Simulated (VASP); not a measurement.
# MgI2 in VASP: settings compared, part 2 of 2

VASP 6.6.1. Earlier steps stand in the parts before.

## 4. Single point, r2SCAN

This run uses another cell than the first one.

POSCAR

```
MgI2
1.0
    4.0860463750      0.0000000000      0.0000000000
   -2.0430231875      3.5386199618      0.0000000000
    0.0000000000      0.0000000000     30.9076676032
Mg I
1 2
Direct
    0.3333333333      0.6666666667      0.2911898793
    0.6666666667      0.3333333333      0.3507496087
    0.6666666667      0.3333333333      0.2316301499
```

INCAR.step1

```
PREC = Accurate
ENCUT = 520
ISMEAR = -1
SIGMA = 0.02
LREAL = False
LASPH = True
NELM = 80
LDIPOL = True
IDIPOL = 3
DIPOL = 0.5 0.5 0.291
NBANDS = 15
GGA = PE
ALGO = Normal
EDIFF = 1E-4
LWAVE = True
LCHARG = False
```

INCAR.step2

```
PREC = Accurate
ENCUT = 520
EDIFF = 1E-6
ISMEAR = -1
SIGMA = 0.02
LREAL = False
LASPH = True
NELM = 80
ALGO = Normal
ISIF = 2
LWAVE = False
LCHARG = False
LDIPOL = True
IDIPOL = 3
DIPOL = 0.5 0.5 0.291
METAGGA = R2SCAN
LMIXTAU = True
NBANDS = 15
ISTART = 1
```

KPOINTS

```
Automatic mesh
0
Gamma
  6 6 1
```

Potentials or basis: VASP PAW PBE potentials, release 64 (Mg, I).

On the command line:

```console
> cat potpaw_PBE.64/Mg/POTCAR potpaw_PBE.64/I/POTCAR > POTCAR
> cp INCAR.step1 INCAR
> mpirun -np 1 vasp_std > vasp.out
> cp INCAR.step2 INCAR
> mpirun -np 1 vasp_std > vasp.out
```

OUTCAR:

```text
PREC = Accurate
   ENCUT = 520
   EDIFF = 1E-6
   ISMEAR = -1
   LREAL = False
   LASPH = True
   NELM = 80
   ISIF = 2
   METAGGA = R2SCAN
   ISTART = 1

 ion  position               nearest neighbor table
   1  0.333  0.667  0.291-   2 2.99   3 2.99   2 2.99   3 2.99   2 2.99   3 2.99
   2  0.667  0.333  0.351-   1 2.99   1 2.99   1 2.99
   3  0.667  0.333  0.232-   1 2.99   1 2.99   1 2.99

  LATTYP: Found a hexagonal cell.
 ALAT       =     4.0860463750
 C/A-ratio  =     7.5641989265

  Lattice vectors:

 A1 = (   4.0860463750,   0.0000000000,   0.0000000000)
 A2 = (  -2.0430231875,   3.5386199618,   0.0000000000)
 A3 = (   0.0000000000,   0.0000000000,  30.9076676032)

Analysis of symmetry for initial positions (statically):
=====================================================================
 Subroutine PRICEL returns:
 Original cell was already a primitive cell.

 Routine SETGRP: Setting up the symmetry group for a
 hexagonal supercell.

 Subroutine GETGRP returns: Found 12 space group operations
 (whereof  6 operations were pure point group operations)
 out of a pool of 24 trial point group operations.

[... 172 lines left out ...]
     13       2.1696      0.00000
     14       2.6841      0.00000
[... 95 lines left out ...]
      2     -15.8539      2.00000
      3      -7.7134      2.00000
      4      -7.2614      2.00000
      5      -6.8800      2.00000
      6      -6.7881      2.00000
      7      -6.4835      2.00000
      8      -4.7759      2.00000
      9      -0.2425      0.00000
     10       0.1177      0.00000
     11       3.4928      0.00000
     12       3.8231      0.00000
     13       4.1200      0.00000
     14       4.3056      0.00000
     15       4.3747      0.00000

------------------------ aborting loop because EDIFF is reached ----------------------------------------

 vacuum level on the upper side and lower side of the slab       (xc-potential included)        -0.010        -0.010

  FORCE on cell =-STRESS in cart. coord.  units (eV):
  Direction    XX          YY          ZZ          XY          YZ          ZX
  --------------------------------------------------------------------------------------
  -------------------------------------------------------------------------------------
  Total       -0.0853397     -0.0853397     -0.0755194      0.0000000      0.0000000      0.0000000
  in kB       -0.3059556     -0.3059556     -0.2707481      0.0000000      0.0000000      0.0000000
  external PRESSURE =      -0.2942198 kB  Pullay stress =       0.0000000 kB

 VOLUME and BASIS-vectors are now :
 -----------------------------------------------------------------------------
  energy-cutoff  :      520.00
  volume of cell :      446.89
      direct lattice vectors                 reciprocal lattice vectors
     4.086046375  0.000000000  0.000000000     0.244735353  0.141298022  0.000000000
    -2.043023187  3.538619962  0.000000000     0.000000000  0.282596043  0.000000000
     0.000000000  0.000000000 30.907667603     0.000000000  0.000000000  0.032354431

 POSITION                                       TOTAL-FORCE (eV/Angst)
 -----------------------------------------------------------------------------------
     -0.00000      2.35908      9.00000        -0.000000      0.000000     -0.000000
      2.04302      1.17954     10.84085         0.000000     -0.000000     -0.016925
      2.04302      1.17954      7.15915         0.000000     -0.000000      0.016925
 -----------------------------------------------------------------------------------
    total drift:                                0.000002     -0.000001     -0.000595

  FREE ENERGIE OF THE ION-ELECTRON SYSTEM (eV)
  ---------------------------------------------------
  free  energy   TOTEN  =       -56.3616251140 eV

  energy  without entropy=      -56.3616251140  energy(sigma->0) =      -56.36162511

 vacuum level on the upper side and lower side of the slab         2.015         2.014
```

OUTCAR.step1:

```text
PREC = Accurate
   ENCUT = 520
   ISMEAR = -1
   LREAL = False
   LASPH = True
   NELM = 80
   GGA = PE
   EDIFF = 1E-4

[... 335 lines left out ...]
      2.04302      1.17954     10.84085         0.000000      0.000000      0.057725
      2.04302      1.17954      7.15915        -0.000000      0.000000     -0.057725
 -----------------------------------------------------------------------------------
    total drift:                                0.000000     -0.000000      0.000711

  FREE ENERGIE OF THE ION-ELECTRON SYSTEM (eV)
  ---------------------------------------------------
  free  energy   TOTEN  =        -7.2533244965 eV

  energy  without entropy=       -7.2533244965  energy(sigma->0) =       -7.25332450

 vacuum level on the upper side and lower side of the slab         2.007         2.006
```

OSZICAR.step1:

```text
N       E                     dE             d eps       ncg     rms          rms(c)
DAV:   1     0.112214828606E+03    0.11221E+03   -0.40367E+03   210   0.682E+02
DAV:   2     0.843995260729E+01   -0.10377E+03   -0.94816E+02   350   0.110E+02
DAV:   3    -0.697040202338E+01   -0.15410E+02   -0.15275E+02   266   0.543E+01
DAV:   4    -0.749957857701E+01   -0.52918E+00   -0.52864E+00   281   0.125E+01
DAV:   5    -0.751532340158E+01   -0.15745E-01   -0.15744E-01   312   0.255E+00    0.410E+00
DAV:   6    -0.729681507110E+01    0.21851E+00   -0.20916E-01   231   0.213E+00    0.290E+00
DAV:   7    -0.726390531592E+01    0.32910E-01   -0.26706E-01   252   0.237E+00    0.632E-01
DAV:   8    -0.725274580678E+01    0.11160E-01   -0.39970E-02   238   0.100E+00    0.434E-01
DAV:   9    -0.725333929950E+01   -0.59349E-03   -0.50599E-03   259   0.381E-01    0.344E-01
DAV:  10    -0.725319101134E+01    0.14829E-03   -0.49267E-04   273   0.137E-01    0.787E-02
DAV:  11    -0.725329985473E+01   -0.10884E-03   -0.54308E-05   182   0.391E-02    0.638E-02
DAV:  12    -0.725332449649E+01   -0.24642E-04   -0.19552E-05   217   0.244E-02
   1 F= -.72533245E+01 E0= -.72533245E+01  d E =-.174676E-10
```

It took 7.7 min on 1 thread of Oxide Virtual Turin-like, shared host; peak memory 0.52 GiB.

What came out:

* Free energy: -56.3616 eV
* Largest force: 0.017 eV/Å
* Band gap on the k mesh: 3.53 eV (least direct gap 3.76 eV)

Forces on the atoms (eV/Å):
```
Mg   0.000  0.000  0.000
I    0.000  0.000 -0.017
I    0.000  0.000  0.017
```

Levels at points of the mesh, in eV from the valence-band top:
```tsv
k point	band 6	band 7	band 8	band 9	band 10	band 11
(0.00, 0.00, 0.00)	-0.48	0.00	0.00	3.76	5.94	6.25
(0.50, 0.00, 0.00)	-1.28	-0.72	-0.45	3.53	4.26	6.09
```

Caveat: the PAW data sets were made with another functional, which shifts forces and pressure a little; spin-orbit coupling is left out, which moves the levels of the heavy elements.

## 5. The runs side by side

```csv
level,potentials or basis,cell,gap on the mesh (eV),largest force (eV/Å)
LDA,"VASP PAW LDA potentials, release 64 (Mg, I)","a = 3.979, b = 3.979, c = 30.908 Å, angles 90.0, 90.0, 120.0°, 3 atoms, atomic positions A",2.75,0.01
PBEsol,"VASP PAW PBE potentials, release 64 (Mg, I)","a = 4.032, b = 4.032, c = 30.908 Å, angles 90.0, 90.0, 120.0°, 3 atoms, atomic positions B",2.89,-
r2SCAN,"VASP PAW PBE potentials, release 64 (Mg, I)","a = 4.086, b = 4.086, c = 30.908 Å, angles 90.0, 90.0, 120.0°, 3 atoms, atomic positions C",3.53,0.02
```

Alike in all rows: task single point; no spin polarisation; k mesh 6 × 6 × 1; cutoff (eV) 520; smearing fermi-dirac 0.02 eV.

Caveats: spin-orbit coupling is left out, which moves the levels of the heavy elements; the PAW data sets were made with another functional, which shifts forces and pressure a little (at least some runs).

Total energies depend on the potentials used, so only differences within one code and one set of settings carry meaning.
